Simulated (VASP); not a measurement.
Set up this calculation in VASP 6.6.1, as the native input.

| Item | Value |
| --- | --- |
| Task | single point |
| Functional | LDA |
| Potentials or basis | VASP PAW LDA potentials, release 64 (Mo_sv) |
| Cutoff | 500 eV |
| k mesh | 13 × 13 × 12 |
| Occupations | fermi-dirac, width 0.1 eV |
| Spin | no spin polarisation |
| Dipole correction | no |
| Further INCAR settings | ALGO = Normal; EDIFF = 1e-06; NBANDS = 13 |

The structure of Mo lies in POSCAR:

```
Mo
1.0
    2.7355104000      0.0000000000      0.0000000000
   -1.3677552000      2.3690215000      0.0000000000
    0.0000000000      0.0000000000      2.5551807000
Mo
1
Direct
    0.0000000000      0.0000000000      0.5000000000
```

This isn't the form of Mo at room conditions, which is bcc.

These files were run (other wordings do the same):

INCAR

```
SYSTEM = Mo
PREC = Accurate
ENCUT = 500
EDIFF = 1E-6
ISMEAR = -1
SIGMA = 0.1
LREAL = .FALSE.
LASPH = .TRUE.
NELM = 120
ALGO = Normal
ISIF = 2
LWAVE = .FALSE.
LCHARG = .FALSE.
NBANDS = 13
GGA_COMPAT = .FALSE.
```

KPOINTS

```
regular mesh
0
G
  13 13 12
  0 0 0
```

Potentials or basis: VASP PAW LDA potentials, release 64 (Mo_sv).

Run with:

```console
$ cat potpaw_LDA.64/Mo_sv/POTCAR > POTCAR
$ mpirun -np 1 vasp_std > vasp.out
```

Results of the run:

| Quantity | Value |
| --- | --- |
| Pressure | -7.2 GPa |
| Band gap on the k mesh | zero (bands 7 and 8 overlap by 1.88 eV) |

Caveat: the stress differs along the axes, from -12 to -5 GPa.

Run time: 17 s on 1 thread of Intel Xeon 8481C, on a shared host, peak memory 0.14 GiB.
